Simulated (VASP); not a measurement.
# Mg109O107 (a cell with a defect) in VASP: notebook

Runs on Mg109O107 (a cell with a defect). Level: PBEsol. Tasks: single point.

Everything below comes from runs of VASP 6.6.1. Logs are shortened: lines on timing, memory, paths and dates and some standing lists are left out, and cuts for length are marked.

## Step 1: The cell of the first run

The cell holds a defect, 216 atoms: a = 12.643 Å, b = 12.643 Å, c = 12.643 Å, α = 90.00°, β = 90.00°, γ = 90.00°.

## Step 2: Single point, PBEsol

The input, INCAR:

```
SYSTEM = Mg109O107
PREC = Accurate ; ENCUT = 520
EDIFF = 1E-7 ; ISMEAR = -1
SIGMA = 0.05 ; LREAL = Auto
LASPH = .True. ; NELM = 60
ALGO = Normal ; ISIF = 2
LWAVE = .False. ; LCHARG = .True.
GGA = PS ; LELF = .True.
LVHAR = .True. ; NBANDS = 544
LUSENCCL = .False.
```

The input, KPOINTS:

```
regular mesh
0
Gamma
  1 1 1
  0 0 0
```

The input, POSCAR:

```
Mg109O107
1.0
   12.6432110000      0.0000000000      0.0000000000
    0.0000000000     12.6432110000      0.0000000000
    0.0000000000      0.0000000000     12.6432110000
O Mg
107 109
Direct
    0.1662260000      0.0003020000      0.0002760000
    0.1661660000      0.0003930000      0.3334700000
    0.1662760000      0.9998120000      0.6669530000
    0.1661690000      0.3334950000      0.0003650000
    0.1666840000      0.3335990000      0.3335730000
    0.1659780000      0.3330520000      0.6674240000
[... 208 lines left out ...]
    0.6677840000      0.8349850000      0.5005460000
    0.6670650000      0.8345530000      0.8345260000
```

Potentials or basis: VASP PAW PBE potentials, release 64 (O, Mg).

On the command line:

```console
$ cat potpaw_PBE.64/O/POTCAR potpaw_PBE.64/Mg/POTCAR > POTCAR
$ mpirun -np 1 vasp_gam > vasp.out
```

OUTCAR:

```text
SYSTEM = Mg109O107
   PREC = Accurate
   ENCUT = 520
   EDIFF = 1E-7
   ISMEAR = -1
   LREAL = Auto
   LASPH = .True.
   NELM = 60
   ISIF = 2
   GGA = PS

 ion  position               nearest neighbor table
   1  0.166  0.000  0.000- 117 2.10 136 2.10 163 2.10 142 2.10 165 2.10 108 2.11
   2  0.166  0.000  0.333- 143 2.10 137 2.10 118 2.10 109 2.10 164 2.11 163 2.11
   3  0.166  1.000  0.667- 138 2.10 119 2.10 144 2.10 110 2.11 164 2.11 165 2.11
   4  0.166  0.333  0.000- 168 2.10 166 2.10 120 2.10 111 2.10 139 2.11 136 2.11
   5  0.167  0.334  0.334- 121 2.08 112 2.10 167 2.11 140 2.11 166 2.11 137 2.11
   6  0.166  0.333  0.667- 122 2.06 113 2.09 167 2.11 168 2.11 141 2.12 138 2.12
   7  0.166  0.667  1.000- 123 2.10 169 2.10 171 2.10 114 2.11 139 2.11 142 2.11
   8  0.166  0.667  0.333- 124 2.06 115 2.09 140 2.11 143 2.11 170 2.12 169 2.12
   9  0.167  0.667  0.667- 125 2.09 116 2.10 141 2.10 170 2.10 171 2.11 144 2.11
  10  0.500  0.000  0.000- 151 2.09 174 2.09 145 2.10 172 2.10 126 2.11 117 2.11
  11  0.500  0.999  0.333- 146 2.07 152 2.08 172 2.11 127 2.11 118 2.11 173 2.12
  12  0.500  0.998  0.668- 147 2.04 153 2.08 174 2.11 173 2.12 128 2.12 119 2.12
  13  0.500  0.333  0.999- 175 2.07 177 2.08 145 2.11 129 2.11 120 2.11 148 2.12
  14  0.500  0.340  0.340- 135 1.97 121 2.13 130 2.21 175 2.23 146 2.23 149 2.34 176 2.34
  15  0.498  0.331  0.670- 176 1.95 177 2.08 131 2.13 122 2.15 150 2.15 147 2.17
  16  0.500  0.668  0.998- 178 2.04 180 2.08 151 2.11 148 2.12 123 2.12 132 2.12
  17  0.498  0.670  0.331- 149 1.95 152 2.08 133 2.13 124 2.14 179 2.15 178 2.17
[... 130 lines left out ...]
 128  0.667  0.999  0.668-  54 2.09  21 2.10  75 2.10  74 2.11  12 2.12  48 2.12 147 2.93 209 2.96
                           215 2.96 216 2.96 162 2.97 183 2.97 153 2.98 156 2.98 182 2.98 210 2.99
 129  0.667  0.333  0.999-  78 2.10  22 2.10  46 2.10  13 2.11  49 2.11  76 2.12 211 2.96 175 2.96
                           177 2.97 213 2.97 210 2.97 186 2.97 154 2.98 208 2.99 184 2.99 145 2.99
 130  0.673  0.327  0.327-  23 2.03  47 2.03  76 2.03  77 2.21  50 2.21  14 2.21 135 2.53 155 2.89
                           184 2.89 208 2.89 209 3.02 185 3.02 146 3.02 158 3.02 175 3.02 211 3.02
 131  0.667  0.333  0.669-  78 2.08  24 2.10  48 2.10  51 2.13  15 2.13  77 2.13 186 2.98 210 2.98
                           156 2.98 213 2.98 177 2.98 150 2.99 209 3.02 185 3.02 212 3.04 176 3.04
 132  0.667  0.668  0.999-  81 2.09  25 2.10  52 2.10  49 2.11  16 2.12  79 2.12 178 2.93 211 2.96
                           213 2.96 216 2.96 189 2.97 160 2.97 180 2.98 187 2.98 157 2.98 214 2.99
 133  0.667  0.669  0.333-  53 2.08  26 2.10  79 2.10  80 2.13  17 2.13  50 2.13 161 2.98 214 2.98
                           187 2.98 215 2.98 152 2.98 179 2.99 211 3.02 158 3.02 212 3.04 149 3.04
 134  0.667  0.671  0.671-  54 2.06  81 2.06  18 2.11  27 2.11  80 2.14  51 2.14 212 2.74 216 2.92
                           180 2.95 153 2.95 162 2.95 189 2.95 215 2.99 213 2.99 150 3.03 179 3.03
 135  0.558  0.442  0.442-  77 1.97  14 1.97  50 1.97 176 2.26 149 2.26 212 2.26 130 2.53 203 3.07
                           150 3.07 179 3.07 121 3.46 131 3.46 133 3.46
 136  0.166  0.167  0.000-   1 2.10  28 2.10  84 2.11  82 2.11   4 2.11  37 2.11 201 2.97 168 2.97
                           163 2.97 166 2.97 108 2.97 190 2.97 120 2.97 192 2.97 199 2.97 117 2.98
 137  0.165  0.166  0.333-  82 2.10  29 2.10   2 2.10   5 2.11  83 2.12  38 2.13 200 2.94 112 2.97
                           109 2.97 190 2.97 163 2.97 121 2.98 166 2.98 199 2.98 191 2.98 167 2.98
 138  0.165  0.166  0.668-  84 2.10   3 2.10  30 2.10   6 2.12  83 2.12  39 2.12 200 2.94 122 2.95
                           110 2.96 113 2.97 165 2.97 192 2.97 191 2.98 201 2.98 167 2.98 168 2.98
 139  0.165  0.500  0.999-  31 2.09  87 2.09   7 2.11   4 2.11  85 2.11  40 2.11 202 2.87 195 2.93
                           168 2.96 171 2.97 204 2.97 111 2.97 114 2.97 193 2.97 169 2.99 123 2.99
 140  0.165  0.501  0.332-  32 2.08  41 2.08  85 2.11   8 2.11   5 2.11  86 2.12 194 2.95 193 2.96
                           115 2.96 112 2.97 203 2.97 166 2.98 121 2.98 169 2.98 124 2.99 202 2.99
 141  0.166  0.500  0.668-  33 2.08  87 2.09   9 2.10   6 2.12  42 2.12  86 2.12 194 2.95 122 2.95
                           203 2.95 204 2.96 116 2.97 195 2.97 171 2.98 125 2.98 113 2.98 168 2.99
 142  0.166  0.834  1.000-   1 2.10  34 2.10  90 2.10  88 2.11   7 2.11  43 2.11 169 2.97 205 2.97
                           165 2.97 198 2.97 123 2.97 108 2.97 117 2.97 114 2.97 171 2.98 207 2.98
 143  0.165  0.835  0.333-   2 2.10  35 2.10  88 2.10  44 2.11   8 2.11  89 2.11 124 2.92 109 2.96
                           164 2.96 197 2.96 115 2.96 118 2.96 163 2.97 196 2.97 169 2.98 205 2.98
 144  0.166  0.834  0.667-  90 2.10  36 2.10   3 2.10   9 2.11  45 2.11  89 2.12 116 2.96 119 2.96
[... 131 lines left out ...]
 210  0.667  0.166  0.834- 101 2.10  46 2.10  75 2.10  78 2.11  93 2.12  48 2.13 147 2.94 129 2.97
                           126 2.97 154 2.97 183 2.97 131 2.98 186 2.98 156 2.98 145 2.98 177 2.98
 211  0.667  0.501  0.163-  49 2.07 102 2.08  79 2.09  76 2.10  94 2.13  50 2.23 149 2.95 157 2.95
                           132 2.96 129 2.96 187 2.98 184 2.99 148 3.00 175 3.00 130 3.02 133 3.02
 212  0.699  0.520  0.520- 103 1.87  51 1.95  80 1.95 135 2.26  77 2.34  50 2.34 159 2.66 188 2.66
                           134 2.74 185 2.95 158 2.95 131 3.04 133 3.04 150 3.17 179 3.17 130 3.46
 213  0.668  0.501  0.835-  49 2.08  51 2.08 104 2.11  81 2.11  78 2.11  95 2.12 148 2.95 157 2.96
                           132 2.96 129 2.97 150 2.97 186 2.98 131 2.98 189 2.98 134 2.99 159 2.99
 214  0.667  0.835  0.166- 105 2.10  73 2.10  52 2.10  53 2.11  96 2.12  79 2.13 178 2.94 127 2.97
                           126 2.97 181 2.97 160 2.97 133 2.98 161 2.98 187 2.98 172 2.98 152 2.98
 215  0.668  0.835  0.501-  74 2.08  80 2.08 106 2.11  54 2.11  53 2.11  97 2.12 173 2.95 182 2.96
                           128 2.96 127 2.97 179 2.97 161 2.98 133 2.98 162 2.98 134 2.99 188 2.99
 216  0.667  0.835  0.835-  52 2.10  75 2.10 107 2.10  54 2.11  81 2.11  98 2.11 134 2.92 126 2.96
                           151 2.96 174 2.96 128 2.96 132 2.96 183 2.97 160 2.97 162 2.98 189 2.98

  LATTYP: Found a simple cubic cell.
 ALAT       =    12.6432110000
[... 85 lines left out ...]
   dimension x,y,z NGXF=   192 NGYF=  192 NGZF=  192
   ions per type =             107 109
   NGX,Y,Z   is equivalent  to a cutoff of  12.62, 12.62, 12.62 a.u.
   NGXF,Y,Z  is equivalent  to a cutoff of  25.25, 25.25, 25.25 a.u.
 SYSTEM =  Mg109O107
   PREC   = accura    normal or accurate (medium, high low for compatibility)
   ISTART =      0    job   : 0-new  1-cont  2-samecut
   ICHARG =      2    charge: 1-file 2-atom 10-const
   ISPIN  =      1    spin polarized calculation?
   LNONCOLLINEAR =      F non collinear calculations
   LSORBIT =      F    spin-orbit coupling
   LASPH  =      T    aspherical Exc in radial PAW
   ENCUT  =  520.0 eV  38.22 Ry    6.18 a.u.  23.51 23.51 23.51*2*pi/ulx,y,z
   NELM   =     60;   NELMIN=  2; NELMDL= -5     # of ELM steps
   EDIFF  = 0.1E-06   stopping-criterion for ELM
   LREAL  =      T    real-space projection
   EDIFFG = 0.1E-05   stopping-criterion for IOM
   NSW    =      0    number of steps for IOM
   IBRION =     -1    ionic relax: 0-MD 1-quasi-New 2-CG
   NFREE  =      0    steps in history (QN), initial steepest desc. (CG)
   ISIF   =      2    stress and relaxation
   ISYM   =      2    0-nonsym 1-usesym 2-fastsym
   POTIM  = 0.5000    time-step for ionic-motion
   TEBEG  =    0.0;   TEEND  =   0.0 temperature during run
   PSTRESS=    0.0 pullay stress
   NELECT =     860.0000    total number of electrons
   NUPDOWN=      -1.0000    fix difference up-down
   EMIN   =  10.00;   EMAX   =-10.00  energy-range for DOS
   EFERMI =   0.00;   METHOD = LEGACY
   ISMEAR =    -1;   SIGMA  =   0.05  broadening in eV -4-tet -1-fermi 0-gaus
   EFERMI_NEDOS =   21; number of points for ismear=-14 and -15
   IALGO  =     38    algorithm
   IMIX   =      4    mixing-type and parameters
     AMIX     =   0.40;   BMIX     =  1.00
     AMIX_MAG =   1.60;   BMIX_MAG =  1.00
  volume/ion in A,a.u.               =       9.36        63.14
  Fermi-wavevector in a.u.,A,eV,Ry     =   1.231356  2.326925 20.629662  1.516237
  Thomas-Fermi vector in A             =   2.366169
   LORBIT       =      0    0 simple, 1 ext, 2 COOP (PROOUT), +10 PAW based schemes
   GGA     = PS    functional components
   LHFCALC =     F    Hartree Fock is set to
   AEXX    =    0.0000 exact exchange contribution
   IVDW    =     0    specifies the selected vdW correction
   LEPSILON=     F    determine dielectric tensor
   LRPA    =     F    only Hartree local field effects (RPA)
 non-spin polarized calculation
  energy-cutoff  :      520.00
  volume of cell :     2021.03
 maximum number of plane-waves:     27218
 NGX is ok and might be reduce to    96

 number of electron     859.9999806 magnetization

 Free energy of the ion-electron system (eV)
  ---------------------------------------------------
  ext. energy  EPLUGINS =         0.00000000
  ---------------------------------------------------
  free energy    TOTEN  =     -1331.90806892 eV

  energy without entropy =    -1331.88878486  energy(sigma->0) =    -1331.89842689

 E-fermi :   7.9983     XC(G=0): -11.3115

 val. band max:        7.7982996094   @ k =   0.0000   0.0000   0.0000
 cond. band min:       8.2328945410   @ k =   0.0000   0.0000   0.0000
 fundamental gap:      0.4345949316
 Fermi energy:         7.9982660740

 k-point     1 :       0.0000    0.0000    0.0000
  band No.  band energies     occupation
      1     -14.1898      2.00000
      2     -13.8778      2.00000
      3     -13.8479      2.00000
      4     -13.8479      2.00000
      5     -13.7639      2.00000
      6     -13.7639      2.00000
[... 434 lines left out ...]
    441      10.4260      0.00000
    442      10.4617      0.00000
 [bands above 442 left out]

------------------------ aborting loop because EDIFF is reached ----------------------------------------

  FORCE on cell =-STRESS in cart. coord.  units (eV):
  Direction    XX          YY          ZZ          XY          YZ          ZX
  --------------------------------------------------------------------------------------
  -------------------------------------------------------------------------------------
  Total       32.5572154     32.5703593     32.5725468      3.0577510     -3.0673792      3.0598528
  in kB       25.8098617     25.8202816     25.8220158      2.4240442     -2.4316771      2.4257104
  external PRESSURE =      25.8173864 kB  Pullay stress =       0.0000000 kB

 VOLUME and BASIS-vectors are now :
 -----------------------------------------------------------------------------
  energy-cutoff  :      520.00
  volume of cell :     2021.03
      direct lattice vectors                 reciprocal lattice vectors
    12.643211000  0.000000000  0.000000000     0.079093831  0.000000000  0.000000000
     0.000000000 12.643211000  0.000000000     0.000000000  0.079093831  0.000000000
     0.000000000  0.000000000 12.643211000     0.000000000  0.000000000  0.079093831

 POSITION                                       TOTAL-FORCE (eV/Angst)
 -----------------------------------------------------------------------------------
      2.10163      0.00382      0.00349        -0.005164      0.002936      0.002333
      2.10087      0.00497      4.21613        -0.005556      0.003141      0.000842
      2.10226     12.64083      8.43243        -0.006089     -0.003752      0.004059
      2.10091      4.21645      0.00461        -0.005671      0.001342      0.002892
      2.10742      4.21776      4.21743        -0.003617     -0.000625     -0.000389
      2.09849      4.21085      8.43838        -0.008399     -0.003520      0.005749
[... 208 lines left out ...]
      8.44293     10.55689      6.32851        -0.001442     -0.007000     -0.002227
      8.43384     10.55143     10.55109        -0.001520     -0.004949     -0.004550
 -----------------------------------------------------------------------------------
    total drift:                               -0.160054      0.137193      0.124380

  FREE ENERGIE OF THE ION-ELECTRON SYSTEM (eV)
  ---------------------------------------------------
  free  energy   TOTEN  =     -1331.9080689241 eV

  energy  without entropy=    -1331.8887848586  energy(sigma->0) =    -1331.89842689
```

It took 6.6 min on 1 × NVIDIA H100 80GB with 1 thread of AMD EPYC 7R13 (Zen 3), shared host; peak memory 2.2 GiB.

Results:

* Free energy: -1331.9081 eV
* Pressure: 2.6 GPa
* Largest force: 0.052 eV/Å

Stress tensor (GPa, compression positive):
```
 2.58  0.24  0.24
 0.24  2.58 -0.24
 0.24 -0.24  2.58
```

Caveat: the k points lie up to 0.50 Å⁻¹ apart; the PAW data sets were made with another functional, which shifts forces and pressure a little.

(Continued in part 2 of 2.)
